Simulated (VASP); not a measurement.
CmC:

```
CELL_PARAMETERS angstrom
0.00000 2.70597 2.70597
2.70597 0.00000 2.70597
2.70597 2.70597 0.00000
ATOMIC_POSITIONS crystal
Cm 0.00000 0.00000 0.00000
C 0.25000 0.25000 0.25000
```

Base run:

| Property | Result |
| --- | --- |
| Program | VASP 6.6.1 |
| Functional | PBEsol |
| Potentials or basis | VASP PAW PBE potentials, release 64 (Cm, C) |
| Cutoff | 520 eV |
| k mesh | 10 × 10 × 10 |
| Occupations | gaussian, width 0.05 eV |
| Spin | collinear spin |
| Starting moments | [6.52, 0.0] μB |

Its results: band gap on the k mesh zero (filled and empty bands overlap); pressure -5.2 GPa; net moment 6.02 μB per cell; site moments Cm +6.26; C -0.35 μB.

Question: The run is repeated on the same cell with these changes: functional from PBEsol to PBE. What comes out?

Answer: Band gap on the k mesh zero (filled and empty bands overlap); pressure -0.8 GPa; net moment 6.01 μB per cell; site moments Cm +6.29; C -0.36 μB.

PBE binds less tightly than PBEsol, so the same cell stands under more pressure.

Caveats: the magnetic or orbital state may not be the lowest; spin-orbit coupling is left out, which moves the levels of the heavy elements; the cell stands under tension (at least some runs); the PAW data sets were made with another functional, which shifts forces and pressure a little (at least some runs).

Wall times with 2 atoms in the input: PBE single point, 41 s; PBEsol single point, 45 s. They ran on one MPI rank of Intel Xeon 6975P-C (Granite Rapids). Launch command: `mpirun -np 1 vasp_std > vasp.out`. This isn't a like-for-like benchmark. The hosts were shared with other jobs.
